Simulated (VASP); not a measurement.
Runs of VASP 6.6.1 on Se. The structure is that of space group P3_121 (No. 152), or close to it. The cells are those of the table. 

| cell | gap on the mesh (eV) | pressure (GPa) | largest force (eV/Å) |
| --- | --- | --- | --- |
| a = 3.830, b = 3.830, c = 4.867 Å, angles 90.0, 90.0, 120.0°, 3 atoms | 0.39 | (a) | 0.66 |
| a = 3.849, b = 3.849, c = 5.517 Å, angles 90.0, 90.0, 120.0°, 3 atoms | none | -5.1 | 0.28 |
| a = 3.901, b = 3.901, c = 5.371 Å, angles 90.0, 90.0, 120.0°, 3 atoms | none | -4.3 | 0.27 |
| a = 3.881, b = 3.881, c = 5.564 Å, angles 90.0, 90.0, 120.0°, 3 atoms | none | (c) | 0.39 |
| a = 3.630, b = 3.630, c = 5.417 Å, angles 90.0, 90.0, 120.0°, 3 atoms | none | 4.3 | 0.35 |
| a = 3.934, b = 3.934, c = 4.613 Å, angles 90.0, 90.0, 120.0°, 3 atoms | none | (b) | 0.86 |
| a = 3.829, b = 3.829, c = 5.715 Å, angles 90.0, 90.0, 120.0°, 3 atoms | none | -7.1 | 0.38 |
| a = 3.729, b = 3.729, c = 5.134 Å, angles 90.0, 90.0, 120.0°, 3 atoms | none | 6.8 | 0.51 |

Alike in all rows: task single point; level PBEsol+D3(BJ); potentials or basis VASP PAW PBE potentials, release 64 (Se); no spin polarisation; k mesh 12 × 12 × 8; cutoff (eV) 520; smearing gaussian 0.03 eV.

**Question.** Fill in the values left out.

**Answer.** (a) 9.3; (b) 11.2; (c) -6.4.

Caveats: the PAW data sets were made with another functional, which shifts forces and pressure a little; the stress differs along the axes, from 7 to 13 GPa (at least some runs); the stress differs along the axes, from -9 to -3 GPa (at least some runs); the cell stands under tension (at least some runs); the stress differs along the axes, from -11 to -4 GPa (at least some runs); the stress differs along the axes, from 1 to 6 GPa (at least some runs); the stress differs along the axes, from 9 to 16 GPa (at least some runs).

A k mesh can miss the band edges, and the runs leave out spin-orbit coupling on Se.

A gap of «none» marks levels without a gap at the run's occupations.

Time and hardware: 8 timed runs behind this (PBEsol+D3(BJ) single point; inputs of 3 atoms) needed 2.3 to 4.1 min of wall time each (median 2.8 min), on one MPI rank of virtual AMD Turin. Launch command: `mpirun -np 1 vasp_std > vasp.out`. The hosts were shared with other jobs.
